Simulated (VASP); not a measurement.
A run of VASP 6.6.1 is set up as follows.

INCAR

```
SYSTEM = Li3Nb2O6
PREC     = Accurate       ! precision mode
ENCUT    = 520            ! plane-wave cutoff, eV
EDIFF    = 1E-7           ! SCF threshold, eV
ISMEAR   = -1             ! smearing method
SIGMA    = 0.3            ! smearing width, eV
LREAL    = Auto         
LASPH    = .True.         ! aspherical terms in the spheres
NELM     = 60             ! most SCF steps
ALGO     = Normal         ! electronic algorithm
ISIF     = 2              ! what is computed and relaxed
LWAVE    = .False.        ! write WAVECAR
LCHARG   = .False.        ! write CHGCAR
LDIPOL   = .True.       
IDIPOL   = 3            
DIPOL    = 0.5 0.5 0.500
GGA      = PS             ! functional
NBANDS   = 88             ! bands
```

The input KPOINTS:

```
regular mesh
0
Gamma
  6 6 1
  0 0 0
```

File POSCAR:

```
Li3Nb2O6
1.0
    5.1951977330      0.0000000000      0.0000000000
   -2.5975988665      4.4991732145      0.0000000000
    0.0000000000      0.0000000000     25.1187403668
Li O Nb
6 12 4
Direct
    0.3333333333      0.6666666667      0.2985818513
    0.0000000000      0.0000000000      0.3250081364
    0.0000000000      0.0000000000      0.4867868574
    0.6666666667      0.3333333333      0.5132131426
    0.6666666667      0.3333333333      0.6749918636
    0.3333333333      0.6666666667      0.7014181487
    0.3621923835      0.3790052278      0.3619274348
    0.6209947722      0.9831871558      0.3619274348
    0.0168128442      0.6378076165      0.3619274348
    0.6378076165      0.6209947722      0.4498675591
    0.3790052278      0.0168128442      0.4498675591
    0.9831871558      0.3621923835      0.4498675591
    0.0288590502      0.7123385611      0.5501324409
    0.2876614389      0.3165204891      0.5501324409
    0.6834795109      0.9711409498      0.5501324409
    0.3044742831      0.9543281056      0.6380725652
    0.0456718944      0.3501461776      0.6380725652
    0.6498538224      0.6955257169      0.6380725652
    0.6666666667      0.3333333333      0.3933683848
    0.3333333333      0.6666666667      0.4184266090
    0.3333333333      0.6666666667      0.5815733910
    0.0000000000      0.0000000000      0.6066316152
```

Potentials or basis: VASP PAW PBE potentials, release 64 (Li_sv, O, Nb_sv).

Launch:

```console
$ cat potpaw_PBE.64/Li_sv/POTCAR potpaw_PBE.64/O/POTCAR potpaw_PBE.64/Nb_sv/POTCAR > POTCAR
$ mpirun -np 1 vasp_std > vasp.out
```

Task: What does it give for the band gap on the k mesh?

Result: Zero (bands 71 and 72 overlap by 0.99 eV).

Task: What does it give for the largest force?

Result: 1.581 eV/Å.

Forces in eV/Å, atoms in the order of the input:
```
Li   0.000  0.000  1.039
Li   0.000  0.000  1.081
Li   0.000  0.000  0.037
Li   0.000  0.000 -0.037
Li   0.000  0.000 -1.081
Li   0.000  0.000 -1.039
O   -0.657 -0.207 -1.360
O    0.508 -0.465 -1.360
O    0.149  0.672 -1.360
O    0.167  0.021 -0.079
O   -0.101  0.134 -0.079
O   -0.066 -0.155 -0.079
O   -0.167 -0.021  0.079
O    0.101 -0.134  0.079
O    0.066  0.155  0.079
O    0.657  0.207  1.360
O   -0.508  0.465  1.360
O   -0.149 -0.672  1.360
Nb   0.000  0.000  1.581
Nb   0.000  0.000  0.639
Nb   0.000  0.000 -0.639
Nb   0.000  0.000 -1.581
```

Caveat: so wide a smearing shifts energies and pressures; the PAW data sets were made with another functional, which shifts forces and pressure a little.

The PBEsol single point behind this (22 atoms in its input) took 9 min on one MPI rank of AMD EPYC 9R45 (Zen 5). The host was shared, so the time is rough.
